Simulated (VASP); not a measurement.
# Hf4N2O (P4/mmm) in VASP: single point with PBE

Aim: the single point of Hf4N2O with PBE.

All numbers are computed with VASP 6.6.1; they aren't measurements. Logs are shortened: lines on timing, memory, paths and dates and some standing lists are left out, and cuts for length are marked.

## Step 1: The cell of the first run

Symmetry: P4/mmm, No. 123, tetragonal system. The conventional cell has a = 5.801 Å, b = 5.801 Å, c = 2.925 Å, α = 90.00°, β = 90.00°, γ = 90.00°. Within 3.0 Å of Hf (site symmetry m2m) lie 1 O at 2.10 Å and 4 N at 2.52 Å and 6 Hf at 2.83 to 2.97 Å. Within 3.3 Å of N (site symmetry mmm) lie 8 Hf at 2.52 Å and 2 N at 2.93 Å and 4 O at 3.25 Å. O (site symmetry 4/mmm) has 4 Hf at 2.10 Å within 2.8 Å.

The cell was generated, and may not be a known phase.

## Step 2: Single point, PBE

INCAR reads:

```
PREC = Accurate ; ENCUT = 600
EDIFF = 1E-6 ; ISMEAR = 0
SIGMA = 0.2 ; LREAL = F
LASPH = T ; NELM = 120
ALGO = Normal ; ISIF = 2
LWAVE = F ; LCHARG = T
GGA = PE ; LELF = T
LVHAR = T ; NBANDS = 37
GGA_COMPAT = F
```

KPOINTS reads:

```
regular mesh
0
Gamma
  3 3 4
```

POSCAR reads:

```
Hf4N2O
1.0
    5.8014574728      0.0000000000      0.0000000000
    0.0000000000      5.8014574728      0.0000000000
    0.0000000000      0.0000000000      2.9252259724
Hf N O
4 2 1
Direct
    0.7441331457      0.7441331457      0.0000000000
    0.2558668543      0.7441331457      0.0000000000
    0.7441331457      0.2558668543      0.0000000000
    0.2558668543      0.2558668543      0.0000000000
    0.5000000000      0.0000000000      0.5000000000
    0.0000000000      0.5000000000      0.5000000000
    0.0000000000      0.0000000000      0.0000000000
```

Potentials or basis: VASP PAW PBE potentials, release 64 (Hf_pv, N, O).

Launch:

```
$ cat potpaw_PBE.64/Hf_pv/POTCAR potpaw_PBE.64/N/POTCAR potpaw_PBE.64/O/POTCAR > POTCAR
$ mpirun -np 1 vasp_std > vasp.out
```

OUTCAR:

```text
PREC = Accurate
   ENCUT = 600
   EDIFF = 1E-6
   ISMEAR = 0
   LREAL = F
   LASPH = T
   NELM = 120
   ISIF = 2
   GGA = PE

 ion  position               nearest neighbor table
   1  0.744  0.744  0.000-   7 2.10   6 2.52   5 2.52   5 2.52   6 2.52   3 2.83   2 2.83   3 2.97
                             2 2.97
   2  0.256  0.744  0.000-   7 2.10   6 2.52   5 2.52   5 2.52   6 2.52   4 2.83   1 2.83   4 2.97
                             1 2.97
   3  0.744  0.256  0.000-   7 2.10   6 2.52   5 2.52   5 2.52   6 2.52   4 2.83   1 2.83   4 2.97
                             1 2.97
   4  0.256  0.256  0.000-   7 2.10   6 2.52   5 2.52   5 2.52   6 2.52   3 2.83   2 2.83   2 2.97
                             3 2.97
   5  0.500  0.000  0.500-   1 2.52   2 2.52   3 2.52   4 2.52   1 2.52   2 2.52   3 2.52   4 2.52

   6  0.000  0.500  0.500-   1 2.52   2 2.52   3 2.52   4 2.52   1 2.52   2 2.52   3 2.52   4 2.52

   7  0.000  0.000  0.000-   1 2.10   2 2.10   3 2.10   4 2.10

  LATTYP: Found a simple tetragonal cell.
 ALAT       =     5.8014574728
 C/A-ratio  =     0.5042226003

  Lattice vectors:

 A1 = (   5.8014574728,   0.0000000000,   0.0000000000)
 A2 = (   0.0000000000,   5.8014574728,   0.0000000000)
 A3 = (   0.0000000000,   0.0000000000,   2.9252259724)

Analysis of symmetry for initial positions (statically):
=====================================================================
 Subroutine PRICEL returns:
 Original cell was already a primitive cell.

 Routine SETGRP: Setting up the symmetry group for a
 simple tetragonal supercell.

 Subroutine GETGRP returns: Found 16 space group operations
 (whereof 16 operations were pure point group operations)
 out of a pool of 16 trial point group operations.

The static configuration has the point symmetry D_4h.

Analysis of symmetry for dynamics (positions and initial velocities):
=====================================================================
 Subroutine PRICEL returns:
 Original cell was already a primitive cell.

 Routine SETGRP: Setting up the symmetry group for a
 simple tetragonal supercell.

 Subroutine GETGRP returns: Found 16 space group operations
 (whereof 16 operations were pure point group operations)
 out of a pool of 16 trial point group operations.

The dynamic configuration has the point symmetry D_4h.

 Subroutine INISYM returns: Found 16 space group operations
 (whereof 16 operations are pure point group operations),
 and found     1 'primitive' translations

----------------------------------------------------------------------------------------

                                     Primitive cell

  volume of cell :      98.4541

  direct lattice vectors                    reciprocal lattice vectors
     5.801457473  0.000000000  0.000000000     0.172370478  0.000000000  0.000000000
     0.000000000  5.801457473  0.000000000     0.000000000  0.172370478  0.000000000
     0.000000000  0.000000000  2.925225972     0.000000000  0.000000000  0.341853932

  length of vectors
     5.801457473  5.801457473  2.925225972     0.172370478  0.172370478  0.341853932

  position of ions in fractional coordinates (direct lattice)
     0.744133146  0.744133146  0.000000000
     0.255866854  0.744133146  0.000000000
     0.744133146  0.255866854  0.000000000
     0.255866854  0.255866854  0.000000000
     0.500000000  0.000000000  0.500000000
     0.000000000  0.500000000  0.500000000
     0.000000000  0.000000000  0.000000000

  ion indices of the primitive-cell ions
   primitive index   ion index
                 1           1
                 2           2
                 3           3
                 4           4
                 5           5
                 6           6
                 7           7

----------------------------------------------------------------------------------------

 KPOINTS: regular mesh

Automatic generation of k-mesh.
 Grid dimensions read from file:
 generate k-points for:    3    3    4

 Generating k-lattice:

  Cartesian coordinates                     Fractional coordinates (reciprocal lattice)
     0.057456826  0.000000000  0.000000000     0.333333333  0.000000000  0.000000000
     0.000000000  0.057456826  0.000000000     0.000000000  0.333333333  0.000000000
     0.000000000  0.000000000  0.085463483     0.000000000  0.000000000  0.250000000

  Length of vectors
     0.057456826  0.057456826  0.085463483

  Shift w.r.t. Gamma in fractional coordinates (k-lattice)
     0.000000000  0.000000000  0.000000000

 Subroutine IBZKPT returns following result:
 ===========================================

 Found      9 irreducible k-points:

 Following reciprocal coordinates:
            Coordinates               Weight
  0.000000  0.000000  0.000000      1.000000
  0.333333  0.000000  0.000000      4.000000
  0.333333  0.333333  0.000000      4.000000
  0.000000  0.000000  0.250000      2.000000
  0.333333  0.000000  0.250000      8.000000
  0.333333  0.333333  0.250000      8.000000
  0.000000  0.000000  0.500000      1.000000
  0.333333  0.000000  0.500000      4.000000
  0.333333  0.333333  0.500000      4.000000
   k-points           NKPTS =      9   k-points in BZ     NKDIM =      9   number of bands    NBANDS=     37
   number of dos      NEDOS =    301   number of ions     NIONS =      7
   total plane-waves  NPLWV =  55296
   dimension x,y,z NGX =    48 NGY =   48 NGZ =   24
   dimension x,y,z NGXF=    96 NGYF=   96 NGZF=   48
   ions per type =               4   2   1
   NGX,Y,Z   is equivalent  to a cutoff of  13.75, 13.75, 13.64 a.u.
   NGXF,Y,Z  is equivalent  to a cutoff of  27.51, 27.51, 27.28 a.u.
 SYSTEM =  unknown system
   PREC   = accura    normal or accurate (medium, high low for compatibility)
   ISTART =      0    job   : 0-new  1-cont  2-samecut
   ICHARG =      2    charge: 1-file 2-atom 10-const
   ISPIN  =      1    spin polarized calculation?
   LNONCOLLINEAR =      F non collinear calculations
   LSORBIT =      F    spin-orbit coupling
   LASPH  =      T    aspherical Exc in radial PAW
   ENCUT  =  600.0 eV  44.10 Ry    6.64 a.u.  11.59 11.59  5.84*2*pi/ulx,y,z
   NELM   =    120;   NELMIN=  2; NELMDL= -5     # of ELM steps
   EDIFF  = 0.1E-05   stopping-criterion for ELM
   LREAL  =      F    real-space projection
   EDIFFG = 0.1E-04   stopping-criterion for IOM
   NSW    =      0    number of steps for IOM
   IBRION =     -1    ionic relax: 0-MD 1-quasi-New 2-CG
   NFREE  =      0    steps in history (QN), initial steepest desc. (CG)
   ISIF   =      2    stress and relaxation
   ISYM   =      2    0-nonsym 1-usesym 2-fastsym
   POTIM  = 0.5000    time-step for ionic-motion
   TEBEG  =    0.0;   TEEND  =   0.0 temperature during run
   PSTRESS=    0.0 pullay stress
   NELECT =      56.0000    total number of electrons
   NUPDOWN=      -1.0000    fix difference up-down
   EMIN   =  10.00;   EMAX   =-10.00  energy-range for DOS
   EFERMI =   0.00;   METHOD = LEGACY
   ISMEAR =     0;   SIGMA  =   0.20  broadening in eV -4-tet -1-fermi 0-gaus
   EFERMI_NEDOS =   21; number of points for ismear=-14 and -15
   IALGO  =     38    algorithm
   IMIX   =      4    mixing-type and parameters
     AMIX     =   0.40;   BMIX     =  1.00
     AMIX_MAG =   1.60;   BMIX_MAG =  1.00
  volume/ion in A,a.u.               =      14.06        94.91
  Fermi-wavevector in a.u.,A,eV,Ry     =   1.356416  2.563255 25.032881  1.839865
  Thomas-Fermi vector in A             =   2.483421
   LORBIT       =      0    0 simple, 1 ext, 2 COOP (PROOUT), +10 PAW based schemes
   GGA     = PE    functional components
   LHFCALC =     F    Hartree Fock is set to
   AEXX    =    0.0000 exact exchange contribution
   IVDW    =     0    specifies the selected vdW correction
   LEPSILON=     F    determine dielectric tensor
   LRPA    =     F    only Hartree local field effects (RPA)
 non-spin polarized calculation
 Gauss-broadening in eV      SIGMA  =   0.20
  energy-cutoff  :      600.00
  volume of cell :       98.45
 maximum number of plane-waves:      3340
 NGX is ok and might be reduce to    48
   NGX = 23   NGY = 23   NGZ = 11

 number of electron      55.9999988 magnetization

 Free energy of the ion-electron system (eV)
  ---------------------------------------------------
  ext. energy  EPLUGINS =         0.00000000
  ---------------------------------------------------
  free energy    TOTEN  =       -66.24187886 eV

  energy without entropy =      -66.13491420  energy(sigma->0) =      -66.18839653

 E-fermi :   6.8185     XC(G=0): -11.9574

 val. band max:        6.7682277939   @ k =   0.0000   0.0000   0.2500
 cond. band min:       6.8479661032   @ k =   0.3333   0.0000   0.5000
 fundamental gap:      0.0797383093
 Fermi energy:         6.8185248147

 k-point     1 :       0.0000    0.0000    0.0000
  band No.  band energies     occupation
      1     -25.3540      2.00000
      2     -25.1520      2.00000
      3     -25.0039      2.00000
      4     -25.0039      2.00000
      5     -24.2572      2.00000
      6     -24.1578      2.00000
[... 29 lines left out ...]
     36       9.7754      0.00000
     37      10.3866      0.00000

 k-point     2 :       0.3333    0.0000    0.0000
  band No.  band energies     occupation
      1     -25.2381      2.00000
      2     -25.0676      2.00000
      3     -24.9514      2.00000
      4     -24.7732      2.00000
      5     -24.4154      2.00000
      6     -24.2648      2.00000
[... 29 lines left out ...]
     36      10.2122      0.00000
     37      10.4297      0.00000

 k-point     3 :       0.3333    0.3333    0.0000
  band No.  band energies     occupation
      1     -25.0356      2.00000
      2     -24.8724      2.00000
      3     -24.8391      2.00000
      4     -24.8025      2.00000
      5     -24.4279      2.00000
      6     -24.3460      2.00000
[... 29 lines left out ...]
     36      10.1581      0.00000
     37      10.2535      0.00000

 k-point     4 :       0.0000    0.0000    0.2500
  band No.  band energies     occupation
      1     -25.2873      2.00000
      2     -25.0634      2.00000
      3     -24.9411      2.00000
      4     -24.9411      2.00000
      5     -24.7498      2.00000
      6     -24.6134      2.00000
[... 29 lines left out ...]
     36       9.8361      0.00000
     37      10.5627      0.00000

 k-point     5 :       0.3333    0.0000    0.2500
  band No.  band energies     occupation
      1     -25.1708      2.00000
      2     -24.9995      2.00000
      3     -24.8777      2.00000
      4     -24.7182      2.00000
      5     -24.7164      2.00000
      6     -24.6454      2.00000
[... 29 lines left out ...]
     36       9.5667      0.00000
     37       9.5814      0.00000

 k-point     6 :       0.3333    0.3333    0.2500
  band No.  band energies     occupation
      1     -24.9753      2.00000
      2     -24.7993      2.00000
      3     -24.7797      2.00000
      4     -24.7445      2.00000
      5     -24.6878      2.00000
      6     -24.6179      2.00000
[... 29 lines left out ...]
     36       9.2818      0.00000
     37       9.7101      0.00000

 k-point     7 :       0.0000    0.0000    0.5000
  band No.  band energies     occupation
      1     -25.2194      2.00000
      2     -25.2058      2.00000
      3     -25.0393      2.00000
      4     -25.0393      2.00000
      5     -24.9727      2.00000
      6     -24.9018      2.00000
[... 29 lines left out ...]
     36      11.3391      0.00000
     37      11.3414      0.00000

 k-point     8 :       0.3333    0.0000    0.5000
  band No.  band energies     occupation
      1     -25.1660      2.00000
      2     -25.1025      2.00000
      3     -25.0805      2.00000
      4     -25.0070      2.00000
      5     -24.9350      2.00000
      6     -24.9307      2.00000
[... 29 lines left out ...]
     36      10.1315      0.00000
     37      10.8518      0.00000

 k-point     9 :       0.3333    0.3333    0.5000
  band No.  band energies     occupation
      1     -25.1279      2.00000
      2     -25.0483      2.00000
      3     -25.0441      2.00000
      4     -24.9702      2.00000
      5     -24.9126      2.00000
      6     -24.7205      2.00000
[... 29 lines left out ...]
     36       9.9420      0.00000
     37       9.9658      0.00000

------------------------ aborting loop because EDIFF is reached ----------------------------------------

  FORCE on cell =-STRESS in cart. coord.  units (eV):
  Direction    XX          YY          ZZ          XY          YZ          ZX
  --------------------------------------------------------------------------------------
  -------------------------------------------------------------------------------------
  Total       -1.4518765     -1.4518765     -0.9582284      0.0000000      0.0000000      0.0000000
  in kB      -23.6268932    -23.6268932    -15.5935856      0.0000000      0.0000000      0.0000000
  external PRESSURE =     -20.9491240 kB  Pullay stress =       0.0000000 kB

 VOLUME and BASIS-vectors are now :
 -----------------------------------------------------------------------------
  energy-cutoff  :      600.00
  volume of cell :       98.45
      direct lattice vectors                 reciprocal lattice vectors
     5.801457473  0.000000000  0.000000000     0.172370478  0.000000000  0.000000000
     0.000000000  5.801457473  0.000000000     0.000000000  0.172370478  0.000000000
     0.000000000  0.000000000  2.925225972     0.000000000  0.000000000  0.341853932

 POSITION                                       TOTAL-FORCE (eV/Angst)
 -----------------------------------------------------------------------------------
      4.31706      4.31706      0.00000         0.061103      0.061103      0.000000
      1.48440      4.31706      0.00000        -0.061103      0.061103      0.000000
      4.31706      1.48440      0.00000         0.061103     -0.061103     -0.000000
      1.48440      1.48440      0.00000        -0.061103     -0.061103     -0.000000
      2.90073      0.00000      1.46261         0.000000      0.000000      0.000000
      0.00000      2.90073      1.46261         0.000000      0.000000      0.000000
      0.00000      0.00000      0.00000         0.000000      0.000000      0.000000
 -----------------------------------------------------------------------------------
    total drift:                               -0.000000      0.000000      0.000000

  FREE ENERGIE OF THE ION-ELECTRON SYSTEM (eV)
  ---------------------------------------------------
  free  energy   TOTEN  =       -66.2418788639 eV

  energy  without entropy=      -66.1349142024  energy(sigma->0) =      -66.18839653
```

It took 40 s on 1 thread of Intel Xeon 8481C, shared host; peak memory 0.24 GiB.

Results:

```yaml
Free_energy: -66.2419 eV
Pressure: -2.1 GPa
Largest_force: 0.086 eV/Å
Band_gap_on_the_k_mesh: zero (bands 28 and 29 overlap by 1.50 eV)
```

Forces in eV/Å, atoms in the order of the input:
```
Hf   0.061  0.061  0.000
Hf  -0.061  0.061  0.000
Hf   0.061 -0.061  0.000
Hf  -0.061 -0.061  0.000
N    0.000  0.000  0.000
N    0.000  0.000  0.000
O    0.000  0.000  0.000
```

Stress tensor (GPa, compression positive):
```
-2.36  0.00  0.00
 0.00 -2.36  0.00
 0.00  0.00 -1.56
```

Caveat: the k points lie up to 0.54 Å⁻¹ apart, too coarse for converged energies and pressures of a metal; spin-orbit coupling is left out, which moves the levels of the heavy elements.

The gap in the log of VASP goes by the Fermi energy; the results here count the filled bands.